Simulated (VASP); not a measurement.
Here is a VASP 6.6.1 calculation.

Contents of INCAR:

```
SYSTEM = TaS2
PREC = Accurate ; ENCUT = 400
EDIFF = 1E-6 ; ISMEAR = -1
SIGMA = 0.02 ; LREAL = .False.
LASPH = .True. ; NELM = 120
ALGO = Normal ; ISIF = 2
LWAVE = .False. ; LCHARG = .False.
GGA = PE ; NBANDS = 18
GGA_COMPAT = .False. ; NELMDL = -8
```

Contents of KPOINTS:

```
Automatic mesh
0
Gamma
  11 11 1
  0 0 0
```

The input POSCAR:

```
TaS2
1.0
    3.3376260316      0.0000000000      0.0000000000
   -1.6688130158      2.8904689317      0.0000000000
    0.0000000000      0.0000000000     18.1014127913
Ta S
1 2
Direct
    0.3333333300      0.6666666700      0.5000452900
    0.0000000000      0.0000000000      0.5862201431
    0.0000000000      0.0000000000      0.4143323000
```

Potentials or basis: VASP PAW PBE potentials, release 64 (Ta_pv, S).

The run is started by

```console
$ cat potpaw_PBE.64/Ta_pv/POTCAR potpaw_PBE.64/S/POTCAR > POTCAR
$ mpirun -np 1 vasp_std > vasp.out
```

What does it give for the largest force?

0.193 eV/Å.

What does it give for the band gap on the k mesh?

Zero (an odd number of electrons rules out a gap without spin polarisation).

Forces in eV/Å, atoms in the order of the input:
```
Ta   0.000  0.000  0.094
S    0.000  0.000  0.099
S    0.000  0.000 -0.193
```

Caveat: there is no dipole correction, which matters where the two faces differ; spin-orbit coupling is left out, which moves the levels of the heavy elements; an odd number of electrons without spin polarisation forces a metal; a magnetic or distorted state may lie lower.

Time and hardware: the PBE single point behind this (3 atoms in its input) took 43 s of wall time on one MPI rank of Intel Xeon 8481C. The host was shared with other jobs.
